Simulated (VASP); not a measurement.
# HfSc (P-6m2) in VASP: further runs

Runs on HfSc. Level: LDA. Tasks: single point.

Everything below comes from runs of VASP 6.6.1. Logs are shortened: lines on timing, memory, paths and dates and some standing lists are left out, and cuts for length are marked.

## (1) The cell of the first run

It takes space group P-6m2 (No. 187, hexagonal). Conventional cell: a = 3.240 Å, b = 3.240 Å, c = 5.104 Å, α = 90.00°, β = 90.00°, γ = 120.00°. Hf (site symmetry -6m2) has 6 Sc at 3.16 Å and 6 Hf at 3.24 Å within 4.2 Å. Sc (site symmetry -6m2) has 6 Hf at 3.16 Å and 6 Sc at 3.24 Å within 4.2 Å.

## (2) Single point, LDA

INCAR reads:

```
SYSTEM = HfSc
ALGO = Normal
EDIFF = 1E-7
ENCUT = 520
ISIF = 2
ISMEAR = -1
LASPH = .TRUE.
LCHARG = .FALSE.
LREAL = .FALSE.
LWAVE = .FALSE.
NBANDS = 18
NELM = 80
PREC = Accurate
SIGMA = 0.03
```

KPOINTS reads:

```
k-points
0
G
  10 10 6
  0 0 0
```

POSCAR reads:

```
HfSc
1.0
    3.2401204000      0.0000000000      0.0000000000
   -1.6200602000      2.8060265777      0.0000000000
    0.0000000000      0.0000000000      5.1041293100
Hf Sc
1 1
Direct
    0.6666666667      0.3333333333      0.5000000000
    0.3333333333      0.6666666667      0.0000000000
```

Potentials or basis: VASP PAW LDA potentials, release 64 (Hf_pv, Sc_sv).

On the command line:

```sh
> cat potpaw_LDA.64/Hf_pv/POTCAR potpaw_LDA.64/Sc_sv/POTCAR > POTCAR
> mpirun -np 1 vasp_std > vasp.out
```

OUTCAR:

```text
SYSTEM = HfSc
   EDIFF = 1E-7
   ENCUT = 520
   ISIF = 2
   ISMEAR = -1
   LASPH = .TRUE.
   LREAL = .FALSE.
   NELM = 80
   PREC = Accurate

 ion  position               nearest neighbor table
   1  0.667  0.333  0.500-   2 3.16   2 3.16   2 3.16   2 3.16   2 3.16   2 3.16
   2  0.333  0.667  0.000-   1 3.16   1 3.16   1 3.16   1 3.16   1 3.16   1 3.16

  LATTYP: Found a hexagonal cell.
 ALAT       =     3.2401204000
 C/A-ratio  =     1.5752900139

  Lattice vectors:

 A1 = (   3.2401204000,   0.0000000000,   0.0000000000)
 A2 = (  -1.6200602000,   2.8060265777,   0.0000000000)
 A3 = (   0.0000000000,   0.0000000000,   5.1041293100)

Analysis of symmetry for initial positions (statically):
=====================================================================
 Subroutine PRICEL returns:
 Original cell was already a primitive cell.

 Routine SETGRP: Setting up the symmetry group for a
 hexagonal supercell.

 Subroutine GETGRP returns: Found 12 space group operations
 (whereof 12 operations were pure point group operations)
 out of a pool of 24 trial point group operations.

The static configuration has the point symmetry D_3h.

Analysis of symmetry for dynamics (positions and initial velocities):
=====================================================================
 Subroutine PRICEL returns:
 Original cell was already a primitive cell.

 Routine SETGRP: Setting up the symmetry group for a
 hexagonal supercell.

 Subroutine GETGRP returns: Found 12 space group operations
 (whereof 12 operations were pure point group operations)
 out of a pool of 24 trial point group operations.

The dynamic configuration has the point symmetry D_3h.

 Subroutine INISYM returns: Found 12 space group operations
 (whereof 12 operations are pure point group operations),
 and found     1 'primitive' translations

----------------------------------------------------------------------------------------

                                     Primitive cell

  volume of cell :      46.4060

  direct lattice vectors                    reciprocal lattice vectors
     3.240120400  0.000000000  0.000000000     0.308630506  0.178187906  0.000000000
    -1.620060200  2.806026578  0.000000000     0.000000000  0.356375812  0.000000000
     0.000000000  0.000000000  5.104129310     0.000000000  0.000000000  0.195919801

  length of vectors
     3.240120400  3.240120400  5.104129310     0.356375812  0.356375812  0.195919801

  position of ions in fractional coordinates (direct lattice)
     0.666666667  0.333333333  0.500000000
     0.333333333  0.666666667  0.000000000

  ion indices of the primitive-cell ions
   primitive index   ion index
                 1           1
                 2           2

----------------------------------------------------------------------------------------

 KPOINTS: k-points

Automatic generation of k-mesh.
 Grid dimensions read from file:
 generate k-points for:   10   10    6

 Generating k-lattice:

  Cartesian coordinates                     Fractional coordinates (reciprocal lattice)
     0.030863051  0.017818791  0.000000000     0.100000000 -0.000000000  0.000000000
     0.000000000  0.035637581  0.000000000     0.000000000  0.100000000  0.000000000
     0.000000000  0.000000000  0.032653300     0.000000000  0.000000000  0.166666667

  Length of vectors
     0.035637581  0.035637581  0.032653300

  Shift w.r.t. Gamma in fractional coordinates (k-lattice)
     0.000000000  0.000000000  0.000000000

 Subroutine IBZKPT returns following result:
 ===========================================

 Found     56 irreducible k-points:

 Following reciprocal coordinates:
            Coordinates               Weight
  0.000000  0.000000  0.000000      1.000000
  0.100000  0.000000  0.000000      6.000000
  0.200000  0.000000  0.000000      6.000000
  0.300000  0.000000  0.000000      6.000000
  0.400000  0.000000  0.000000      6.000000
  0.500000  0.000000  0.000000      3.000000
[... 16 lines left out ...]
  0.300000  0.100000  0.166667     24.000000
  0.400000  0.100000  0.166667     24.000000
 [... further k-points ...]
   k-points           NKPTS =     56   k-points in BZ     NKDIM =     56   number of bands    NBANDS=     18
   number of dos      NEDOS =    301   number of ions     NIONS =      2
   total plane-waves  NPLWV =  23040
   dimension x,y,z NGX =    24 NGY =   24 NGZ =   40
   dimension x,y,z NGXF=    48 NGYF=   48 NGZF=   80
   ions per type =               1   1
   NGX,Y,Z   is equivalent  to a cutoff of  12.31, 12.31, 13.03 a.u.
   NGXF,Y,Z  is equivalent  to a cutoff of  24.63, 24.63, 26.06 a.u.
 SYSTEM =  HfSc
   PREC   = accura    normal or accurate (medium, high low for compatibility)
   ISTART =      0    job   : 0-new  1-cont  2-samecut
   ICHARG =      2    charge: 1-file 2-atom 10-const
   ISPIN  =      1    spin polarized calculation?
   LNONCOLLINEAR =      F non collinear calculations
   LSORBIT =      F    spin-orbit coupling
   LASPH  =      T    aspherical Exc in radial PAW
   ENCUT  =  520.0 eV  38.22 Ry    6.18 a.u.   6.02  6.02  9.49*2*pi/ulx,y,z
   NELM   =     80;   NELMIN=  2; NELMDL= -5     # of ELM steps
   EDIFF  = 0.1E-06   stopping-criterion for ELM
   LREAL  =      F    real-space projection
   EDIFFG = 0.1E-05   stopping-criterion for IOM
   NSW    =      0    number of steps for IOM
   IBRION =     -1    ionic relax: 0-MD 1-quasi-New 2-CG
   NFREE  =      0    steps in history (QN), initial steepest desc. (CG)
   ISIF   =      2    stress and relaxation
   ISYM   =      2    0-nonsym 1-usesym 2-fastsym
   POTIM  = 0.5000    time-step for ionic-motion
   TEBEG  =    0.0;   TEEND  =   0.0 temperature during run
   PSTRESS=    0.0 pullay stress
   NELECT =      21.0000    total number of electrons
   NUPDOWN=      -1.0000    fix difference up-down
   EMIN   =  10.00;   EMAX   =-10.00  energy-range for DOS
   EFERMI =   0.00;   METHOD = LEGACY
   ISMEAR =    -1;   SIGMA  =   0.03  broadening in eV -4-tet -1-fermi 0-gaus
   EFERMI_NEDOS =   21; number of points for ismear=-14 and -15
   IALGO  =     38    algorithm
   IMIX   =      4    mixing-type and parameters
     AMIX     =   0.40;   BMIX     =  1.00
     AMIX_MAG =   1.60;   BMIX_MAG =  1.00
  volume/ion in A,a.u.               =      23.20       156.58
  Fermi-wavevector in a.u.,A,eV,Ry     =   1.256868  2.375136 21.493363  1.579718
  Thomas-Fermi vector in A             =   2.390555
   LORBIT       =      0    0 simple, 1 ext, 2 COOP (PROOUT), +10 PAW based schemes
   GGA     = CA    functional components
   LHFCALC =     F    Hartree Fock is set to
   AEXX    =    0.0000 exact exchange contribution
   IVDW    =     0    specifies the selected vdW correction
   LEPSILON=     F    determine dielectric tensor
   LRPA    =     F    only Hartree local field effects (RPA)
 non-spin polarized calculation
  energy-cutoff  :      520.00
  volume of cell :       46.41
 maximum number of plane-waves:      1270
   NGX = 13   NGY = 13   NGZ = 19

 number of electron      21.0000002 magnetization

 Free energy of the ion-electron system (eV)
  ---------------------------------------------------
  ext. energy  EPLUGINS =         0.00000000
  ---------------------------------------------------
  free energy    TOTEN  =       -17.32075874 eV

  energy without entropy =      -17.31243486  energy(sigma->0) =      -17.31659680

 E-fermi :   4.0364     XC(G=0): -10.8603

 val. band max:        4.0289440070   @ k =   0.3000   0.0000   0.1667
 cond. band min:       4.0467847513   @ k =   0.3000   0.1000   0.3333
 fundamental gap:      0.0178407443
 Fermi energy:         4.0364205675

 k-point     1 :       0.0000    0.0000    0.0000
  band No.  band energies     occupation
      1     -44.5220      2.00000
      2     -26.4124      2.00000
      3     -26.0175      2.00000
      4     -26.0175      2.00000
      5     -23.4812      2.00000
      6     -23.3286      2.00000
[... 10 lines left out ...]
     17       6.5632      0.00000
     18       8.6606      0.00000

 k-point     2 :       0.1000    0.0000    0.0000
  band No.  band energies     occupation
      1     -44.5175      2.00000
      2     -26.4031      2.00000
      3     -26.0664      2.00000
      4     -26.0290      2.00000
      5     -23.4800      2.00000
      6     -23.3623      2.00000
[... 10 lines left out ...]
     17       6.3869      0.00000
     18       8.7605      0.00000

 k-point     3 :       0.2000    0.0000    0.0000
  band No.  band energies     occupation
      1     -44.5058      2.00000
      2     -26.3785      2.00000
      3     -26.1924      2.00000
      4     -26.0590      2.00000
      5     -23.4766      2.00000
      6     -23.4496      2.00000
[... 10 lines left out ...]
     17       6.9579      0.00000
     18       8.9441      0.00000

 k-point     4 :       0.3000    0.0000    0.0000
  band No.  band energies     occupation
      1     -44.4913      2.00000
      2     -26.3479      2.00000
      3     -26.3445      2.00000
      4     -26.0958      2.00000
      5     -23.5555      2.00000
      6     -23.4725      2.00000
[... 375 lines left out ...]
      4     -26.0951      2.00000
      5     -23.5105      2.00000
      6     -23.4763      2.00000
[... 10 lines left out ...]
     17       7.7399      0.00000
     18       8.8574      0.00000

 k-point    23 :       0.3000    0.1000    0.1667
  band No.  band energies     occupation
      1     -44.4832      2.00000
      2     -26.4096      2.00000
      3     -26.3308      2.00000
      4     -26.1373      2.00000
      5     -23.5970      2.00000
      6     -23.4700      2.00000
[... 10 lines left out ...]
     17       8.5245      0.00000
     18       9.2421      0.00000

 k-point    24 :       0.4000    0.1000    0.1667
  band No.  band energies     occupation
      1     -44.4751      2.00000
      2     -26.4868      2.00000
      3     -26.3154      2.00000
      4     -26.1632      2.00000
      5     -23.6504      2.00000
      6     -23.4655      2.00000
[... 10 lines left out ...]
     17       8.6199      0.00000
     18       9.9361      0.00000

 [... further k-points ...]

------------------------ aborting loop because EDIFF is reached ----------------------------------------

  FORCE on cell =-STRESS in cart. coord.  units (eV):
  Direction    XX          YY          ZZ          XY          YZ          ZX
  --------------------------------------------------------------------------------------
  -------------------------------------------------------------------------------------
  Total       -1.8487506     -1.8487506     -1.9078342      0.0000000     -0.0000000      0.0000000
  in kB      -63.8284515    -63.8284515    -65.8683257      0.0000000     -0.0000000      0.0000000
  external PRESSURE =     -64.5084096 kB  Pullay stress =       0.0000000 kB

 VOLUME and BASIS-vectors are now :
 -----------------------------------------------------------------------------
  energy-cutoff  :      520.00
  volume of cell :       46.41
      direct lattice vectors                 reciprocal lattice vectors
     3.240120400  0.000000000  0.000000000     0.308630506  0.178187906  0.000000000
    -1.620060200  2.806026578  0.000000000     0.000000000  0.356375812  0.000000000
     0.000000000  0.000000000  5.104129310     0.000000000  0.000000000  0.195919801

 POSITION                                       TOTAL-FORCE (eV/Angst)
 -----------------------------------------------------------------------------------
      1.62006      0.93534      2.55206        -0.000000      0.000000      0.000000
     -0.00000      1.87068      0.00000         0.000000      0.000000      0.000000
 -----------------------------------------------------------------------------------
    total drift:                                0.000000     -0.000000     -0.000000

  FREE ENERGIE OF THE ION-ELECTRON SYSTEM (eV)
  ---------------------------------------------------
  free  energy   TOTEN  =       -17.3207587390 eV

  energy  without entropy=      -17.3124348635  energy(sigma->0) =      -17.31659680
```

Run time: 35 s. Hardware: 1 thread of AMD EPYC 7R13 (Zen 3), shared host; peak memory 0.15 GiB.

What came out:

```
Free energy            : -17.3208 eV
Pressure               : -6.5 GPa
Band gap on the k mesh : zero (an odd number of electrons rules out a gap without spin polarisation)
```

Stress tensor (GPa, compression positive):
```
-6.38  0.00  0.00
 0.00 -6.38  0.00
 0.00  0.00 -6.59
```

Caveat: the cell stands under tension; spin-orbit coupling is left out, which moves the levels of the heavy elements.

## (3) Single point, LDA, collinear spin, zero start

INCAR reads:

```
PREC = Accurate
ENCUT = 520
EDIFF = 1E-7
ISMEAR = -1
SIGMA = 0.03
LREAL = F
LASPH = T
NELM = 150
ALGO = Normal
ISIF = 2
LWAVE = F
LCHARG = F
ISPIN = 2
MAGMOM = 0 0
LORBIT = 11
NUPDOWN = 0.0
LMAXMIX = 4
NBANDS = 22
```

KPOINTS reads:

```
regular mesh
0
Gamma
  10 10 6
```

POSCAR is that of step 2.

Potentials or basis: VASP PAW LDA potentials, release 64 (Hf_pv, Sc_sv).

On the command line:

```sh
> cat potpaw_LDA.64/Hf_pv/POTCAR potpaw_LDA.64/Sc_sv/POTCAR > POTCAR
> mpirun -np 1 vasp_std > vasp.out
```

OUTCAR:

```text
PREC = Accurate
   ENCUT = 520
   EDIFF = 1E-7
   ISMEAR = -1
   LREAL = F
   LASPH = T
   NELM = 150
   ISIF = 2
   ISPIN = 2
   LORBIT = 11
   NUPDOWN = 0.0

 ion  position               nearest neighbor table
   1  0.667  0.333  0.500-   2 3.16   2 3.16   2 3.16   2 3.16   2 3.16   2 3.16
   2  0.333  0.667  0.000-   1 3.16   1 3.16   1 3.16   1 3.16   1 3.16   1 3.16

  LATTYP: Found a hexagonal cell.
 ALAT       =     3.2401204000
 C/A-ratio  =     1.5752900139

  Lattice vectors:
[... 1416 lines left out ...]
  in kB      -63.9444237    -63.9444237    -65.9397223      0.0000000      0.0000000     -0.0000000
  external PRESSURE =     -64.6095233 kB  Pullay stress =       0.0000000 kB

 VOLUME and BASIS-vectors are now :
 -----------------------------------------------------------------------------
  energy-cutoff  :      520.00
  volume of cell :       46.41
      direct lattice vectors                 reciprocal lattice vectors
     3.240120400  0.000000000  0.000000000     0.308630506  0.178187906  0.000000000
    -1.620060200  2.806026578  0.000000000     0.000000000  0.356375812  0.000000000
     0.000000000  0.000000000  5.104129310     0.000000000  0.000000000  0.195919801

 POSITION                                       TOTAL-FORCE (eV/Angst)
 -----------------------------------------------------------------------------------
      1.62006      0.93534      2.55206        -0.000000      0.000000      0.000000
     -0.00000      1.87068      0.00000         0.000000      0.000000      0.000000
 -----------------------------------------------------------------------------------
    total drift:                                0.000000     -0.000000     -0.000000

  FREE ENERGIE OF THE ION-ELECTRON SYSTEM (eV)
  ---------------------------------------------------
  free  energy   TOTEN  =       -17.3207586715 eV

  energy  without entropy=      -17.3124377558  energy(sigma->0) =      -17.31659821

 total charge

# of ion       s       p       d       tot
------------------------------------------
    1        0.400   6.335   1.519   8.255
    2        2.282   6.122   1.077   9.481
--------------------------------------------------
tot          2.682  12.458   2.597  17.736

 magnetization (x)

# of ion       s       p       d       tot
------------------------------------------
    1       -0.000  -0.000   0.000  -0.000
    2        0.000   0.000  -0.000  -0.000
--------------------------------------------------
tot         -0.000  -0.000   0.000  -0.000
```

OSZICAR:

```text
N       E                     dE             d eps       ncg     rms          rms(c)
DAV:   1     0.176515895636E+03    0.17652E+03   -0.10429E+04  5024   0.958E+02
DAV:   2    -0.114005782058E+02   -0.18792E+03   -0.18314E+03  4964   0.334E+02
DAV:   3    -0.183849799704E+02   -0.69844E+01   -0.67940E+01  7352   0.683E+01
DAV:   4    -0.185261175567E+02   -0.14114E+00   -0.14073E+00  6678   0.841E+00
DAV:   5    -0.185293648134E+02   -0.32473E-02   -0.32469E-02  6670   0.113E+00    0.465E+01
DAV:   6    -0.176817950339E+02    0.84757E+00   -0.42733E+00  7040   0.143E+01    0.202E+01
DAV:   7    -0.179943981297E+02   -0.31260E+00   -0.89211E+00  7802   0.109E+01    0.162E+01
DAV:   8    -0.173284842006E+02    0.66591E+00   -0.30110E+00  7544   0.802E+00    0.356E+00
DAV:   9    -0.173240981595E+02    0.43860E-02   -0.10783E-01  6050   0.124E+00    0.285E+00
DAV:  10    -0.173209198388E+02    0.31783E-02   -0.28476E-02  7666   0.869E-01    0.245E-01
DAV:  11    -0.173207816567E+02    0.13818E-03   -0.17962E-03  7360   0.288E-01    0.756E-02
DAV:  12    -0.173207833447E+02   -0.16880E-05   -0.51900E-04  7368   0.140E-01    0.863E-02
DAV:  13    -0.173207594952E+02    0.23850E-04   -0.96192E-05  7634   0.508E-02    0.109E-02
DAV:  14    -0.173207590825E+02    0.41267E-06   -0.15193E-05  7726   0.198E-02    0.167E-02
DAV:  15    -0.173207586809E+02    0.40162E-06   -0.19939E-06  7416   0.812E-03    0.536E-03
DAV:  16    -0.173207586715E+02    0.94265E-08   -0.28451E-08  3670   0.917E-04
   1 F= -.17320759E+02 E0= -.17316598E+02  d E =-.832092E-02  mag=     0.0000
```

Wall time 86 s (1 thread of AMD EPYC 7R13 (Zen 3), shared host); peak memory 0.19 GiB.

What came out:

| Quantity | Value |
| --- | --- |
| Free energy | -17.3208 eV |
| Pressure | -6.5 GPa |
| Net moment | 0.00 μB per cell |
| Valence electrons inside the program's atomic spheres | Hf 8.26; Sc 9.48 |

Stress tensor (GPa, compression positive):
```
-6.39  0.00  0.00
 0.00 -6.39  0.00
 0.00  0.00 -6.59
```

Caveat: the cell stands under tension; spin-orbit coupling is left out, which moves the levels of the heavy elements; the total moment is fixed, so each spin has its own Fermi level.

## (4) Single point, LDA, collinear spin

INCAR reads:

```
SYSTEM = HfSc
  ALGO = Normal
  EDIFF = 1E-7
  ENCUT = 520
  GGA = CA
  ISIF = 2
  ISMEAR = -1
  ISPIN = 2
  LASPH = .TRUE.
  LCHARG = .FALSE.
  LMAXMIX = 4
  LORBIT = 11
  LREAL = .FALSE.
  LWAVE = .FALSE.
  MAGMOM = 0.2 0.2
  NBANDS = 22
  NELM = 150
  NUPDOWN = 0.4
  PREC = Accurate
  SIGMA = 0.03
```

KPOINTS reads:

```
k-points
0
G
  10 10 6
  0 0 0
```

POSCAR is that of step 3.

On the command line:

```sh
> cat potpaw_LDA.64/Hf_pv/POTCAR potpaw_LDA.64/Sc_sv/POTCAR > POTCAR
> mpirun -np 1 vasp_std > vasp.out
```

It took 81 s on 1 thread of AMD EPYC 7R13 (Zen 3), shared host; peak memory 0.19 GiB.

The run converged. Its results:

```
Free energy                                           : -17.3065 eV
Pressure                                              : -6.5 GPa
Net moment                                            : 0.40 μB per cell
Site moments                                          : Hf +0.11; Sc +0.14 μB
Valence electrons inside the program's atomic spheres : Hf 8.25; Sc 9.48
```

Stress tensor (GPa, compression positive):
```
-6.51  0.00  0.00
 0.00 -6.51  0.00
 0.00  0.00 -6.35
```

Caveat: the cell stands under tension; spin-orbit coupling is left out, which moves the levels of the heavy elements; the total moment is fixed, so each spin has its own Fermi level and the state may be an excited one.

(Continued in part 2 of 2.)
